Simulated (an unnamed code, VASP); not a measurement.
Be3TeF4 in VASP and in the unnamed code

INCAR

```
SYSTEM = Be3TeF4
ALGO = Normal ; EDIFF = 1E-7
EDIFFG = -0.01 ; ENCUT = 600
GGA = PE ; IBRION = 2
ISIF = 3 ; ISMEAR = 0
LASPH = .TRUE. ; LCHARG = .FALSE.
LREAL = .FALSE. ; LWAVE = .FALSE.
NELM = 60 ; NSW = 100
PREC = Accurate ; SIGMA = 0.02
```

KPOINTS

```
k-points
0
G
  6 4 4
  0 0 0
```

File POSCAR:

```
Be3TeF4
1.0
    4.5390057857      0.0000000000      0.0000000000
    1.9131960344      5.4570045659      0.0000000000
    1.9698017640      0.8604632617      5.6753935551
Be Te F
3 1 4
Direct
    0.1396532031      0.6369379713      0.1607209231
    0.8943283528      0.0202347489      0.4532236731
    0.6068468932      0.9059815111      0.9703355180
    0.3872971750      0.1910419772      0.2707041871
    0.8492221277      0.6693047398      0.0657444641
    0.7632881937      0.0286102469      0.7195401971
    0.3412752701      0.7968739709      0.9627170950
    0.0180887844      0.7510148339      0.3970139423
```

Input for the unnamed code:

```yaml
crystal:
  lattice:
    - [4.5390057857, 0.0, 0.0]
    - [1.9131960344, 5.4570045659, 0.0]
    - [1.969801764, 0.8604632617, 5.6753935551]
  atoms:
    - { symbol: Be, position: [0.1396532031, 0.6369379713, 0.1607209231] }
    - { symbol: Be, position: [0.8943283528, 0.0202347489, 0.4532236731] }
    - { symbol: Be, position: [0.6068468932, 0.9059815111, 0.970335518] }
    - { symbol: Te, position: [0.387297175, 0.1910419772, 0.2707041871] }
    - { symbol: F, position: [0.8492221277, 0.6693047398, 0.0657444641] }
    - { symbol: F, position: [0.7632881937, 0.0286102469, 0.7195401971] }
    - { symbol: F, position: [0.3412752701, 0.7968739709, 0.962717095] }
    - { symbol: F, position: [0.0180887844, 0.7510148339, 0.3970139423] }
basis:
  ecutwfc: 420
kpoints:
  mp_grid: { grid: [6, 4, 4] }
hamiltonian:
  xc: pbe
scf:
  occupations: { method: gaussian, width: 0.02 }
output:
  forces: true
  stress: true
  eigenvalues: true
relax:
  adjacent_minimum: "off"
  f_tol: 0.01
  max_steps: 80
  cell: { stress_tol: 0.05 }
```

Change from the starting cell: the structure that the rattled cell fell into.

Alike in both runs: task relaxation of cell and atoms; functional PBE; k mesh 6 × 4 × 4; occupations gaussian, width 0.02 eV; no spin polarisation.

|  | VASP | unnamed code |
| --- | --- | --- |
| version | VASP 6.6.1 | unnamed code |
| potentials or method | VASP PAW PBE potentials, release 64 (Be, Te, F) | scalar-relativistic, plane waves, PAW |
| plane-wave cutoff (eV) | 600 | 420 |
| valence electrons in the cell | 40 | 50 |

```tsv
	VASP	unnamed code	unnamed code less VASP
gap on the k mesh at the Fermi level, each at its own relaxed structure (eV)	3.93	3.92	-0.005
relaxed volume (Å³/atom)	17.52	17.58	+0.065
relaxed length of the cell vector where the two differ most in proportion (Å)	6.079	6.088	+0.0096
```

VASP's potentials hold 40 valence electrons a cell and the unnamed code's 50, so a difference there can come from the potentials and not from the codes.

Neither program's run includes spin-orbit coupling.

How long it took:

|  | VASP | unnamed code |
| --- | --- | --- |
| wall time | not given | 162 s |
| run on | 1 core | 1 thread |
| processor | Intel Xeon 8259CL | Arm Neoverse V2 |
| launch command | `mpirun -np 1 vasp_std > vasp.out` | `dft run input.yaml --threads 1 --pin off --max-ram 2048MiB --backend cpu --events-out ev --progress --plain --runs-dir out` |

Each time is that of a single run on a shared host, so it is rough. The unnamed code's time covers its whole relaxation, of 8 steps. The unnamed code was a development build. These times show the scale of the cost.
